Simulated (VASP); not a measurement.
**GaP: single point with r2SCAN+rVV10**

**The experiment to reproduce.**

From “Stacking defects in GaP nanowires: Electronic structure and optical properties”, 2018, arxiv:1810.01194, for a bulk crystal of GaP at 10 K: band gap 2.34 eV (indirect).

Crystal: GaP.

```
Ga P
1.0
     0.00000    2.71803    2.71803
     2.71803    0.00000    2.71803
     2.71803    2.71803    0.00000
Ga P
1 1
Direct
  0.00000 0.00000 0.00000
  0.25000 0.25000 0.25000
```

```json
{
  "Program": "VASP 6.6.1",
  "Task": "single point",
  "Functional": "r2SCAN",
  "Dispersion": "rVV10",
  "Potentials or basis": "VASP PAW PBE potentials, release 64 (Ga_d, P)",
  "Cutoff": "550 eV",
  "k mesh": "8 × 8 × 8",
  "Occupations": "gaussian, width 0.02 eV",
  "Spin": "no spin polarisation",
  "Dipole correction": "no",
  "Further INCAR settings": "ALGO = Normal; EDIFF = 1e-06; NBANDS = 16"
}
```

```json
{"Pressure": "-0.1 GPa", "Band gap on the k mesh": "1.84 eV (least direct gap 2.40 eV)"}
```

Levels at points of the mesh, in eV from the valence-band top:
| k point | band 7 | band 8 | band 9 | band 10 | band 11 | band 12 |
| --- | --- | --- | --- | --- | --- | --- |
| (0.00, 0.00, 0.00) | 0.00 | 0.00 | 0.00 | 2.40 | 4.17 | 4.17 |
| (0.50, 0.00, 0.00) | -6.91 | -1.18 | -1.18 | 2.04 | 5.03 | 5.03 |
| (0.50, 0.50, 0.00) | -7.00 | -2.84 | -2.84 | 1.84 | 2.06 | 11.41 |

Run time: 2 min on 1 thread of Intel Xeon 8481C (shared host), peak memory 0.29 GiB.

A measured gap of GaP is 2.34 eV (indirect; 10 K; quoted in “Stacking defects in GaP nanowires: Electronic structure and optical properties”, 2018, arxiv:1810.01194); the calculated 1.84 eV misses it by -0.50 eV. Spin-orbit coupling on Ga is left out. The value is that of r2SCAN+rVV10 on a finite k mesh, which can miss the band edges, without temperature or zero-point motion.

Caveat: the PAW data sets were made with another functional, which shifts forces and pressure a little.
